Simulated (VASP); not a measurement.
Input of a VASP 6.6.1 run:

The input INCAR:

```
ALGO = Normal ; EDIFF = 1E-6
ENCUT = 750 ; GGA = PS
GGA_COMPAT = F ; ISIF = 2
ISMEAR = 0 ; LASPH = T
LCHARG = F ; LREAL = F
LWAVE = F ; NBANDS = 13
NELM = 120 ; PREC = Accurate
SIGMA = 0.1
```

The input KPOINTS:

```
k-points
0
Gamma
  6 6 6
```

Contents of POSCAR:

```
Li2Se
1.0
    0.0000000000      2.6160820798      2.6160820798
    2.6160820798      0.0000000000      2.6160820798
    2.6160820798      2.6160820798      0.0000000000
Li Se
2 1
Direct
    0.2500000000      0.2500000000      0.2500000000
    0.7500000000      0.7500000000      0.7500000000
    0.0000000000      0.0000000000      0.0000000000
```

Potentials or basis: VASP PAW PBE potentials, release 64 (Li_sv, Se).

Launch:

```console
$ cat potpaw_PBE.64/Li_sv/POTCAR potpaw_PBE.64/Se/POTCAR > POTCAR
$ mpirun -np 1 vasp_std > vasp.out
```

Problem. Predict the band gap on the k mesh.

Solution. 2.20 eV, indirect (least direct gap 4.79 eV).

Problem. What does it give for the pressure?

Solution. 28.7 GPa.

Caveat: the cell differs from its parent crystal (O replaced by Se, lengths x 1.101, strained); the PAW data sets were made with another functional, which shifts forces and pressure a little. A k mesh can miss the band edges.

The PBEsol single point behind this (3 atoms in its input) took 25 s of wall time on one MPI rank of Intel Xeon 8259CL. The host was shared with other jobs.
